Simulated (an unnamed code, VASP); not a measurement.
**One calculation of Sr, two programs**

File INCAR:

```
SYSTEM = Sr
PREC = Accurate
ENCUT = 520
EDIFF = 1E-7
ISMEAR = 0
SIGMA = 0.1
LREAL = .FALSE.
LASPH = .TRUE.
NELM = 60
ALGO = Normal
ISIF = 2
LWAVE = .FALSE.
LCHARG = .FALSE.
GGA = PS
NBANDS = 22
```

The input KPOINTS:

```
regular mesh
0
G
  5 5 8
  0 0 0
```

File POSCAR:

```
Sr
1.0
    7.0659520000      0.0000000000      0.0000000000
   -3.5329760000      6.1192940000      0.0000000000
    0.0000000000      0.0000000000      3.8166330000
Sr
3
Direct
    0.0000000000      0.6657830000      0.0026201104
    0.3342170000      0.3342170000      0.0000000000
    0.6657830000      0.0000000000      0.0000000000
```

Input for the unnamed code:

```yaml
crystal:
  lattice:
    - [7.065952, 0.0, 0.0]
    - [-3.532976, 6.119294, 0.0]
    - [0.0, 0.0, 3.816633]
  atoms:
    - { symbol: Sr, position: [0.0, 0.665783, 0.0026201104481358302] }
    - { symbol: Sr, position: [0.334217, 0.334217, 0.0] }
    - { symbol: Sr, position: [0.665783, 0.0, 0.0] }
basis:
  ecutwfc: 510.0
kpoints:
  mp_grid:
    grid: [5, 5, 8]
hamiltonian:
  xc: pbesol
  pseudopotentials:
    kind: paw
scf:
  occupations:
    method: gaussian
    width: 0.1
output:
  forces: true
```

Alike in both runs: task single point; functional PBEsol; k mesh 5 × 5 × 8; occupations gaussian, width 0.1 eV; no spin polarisation.

```csv
,VASP,unnamed code
version,VASP 6.6.1,unnamed code
potentials or method,"VASP PAW PBE potentials, release 64 (Sr_sv), cutoff 520 eV","plane waves, PAW"
valence electrons in the cell,30,30
```

```csv
,VASP,unnamed code,unnamed code less VASP
rms of the force components (eV/Å),0.008,0.008,0.0000
```

VASP's potentials were made for PBE, not for PBEsol. Atom by atom the forces differ by 0.000 eV/Å (rms over components). The functional is the same, so the differences come from potentials, cutoffs and numerics.
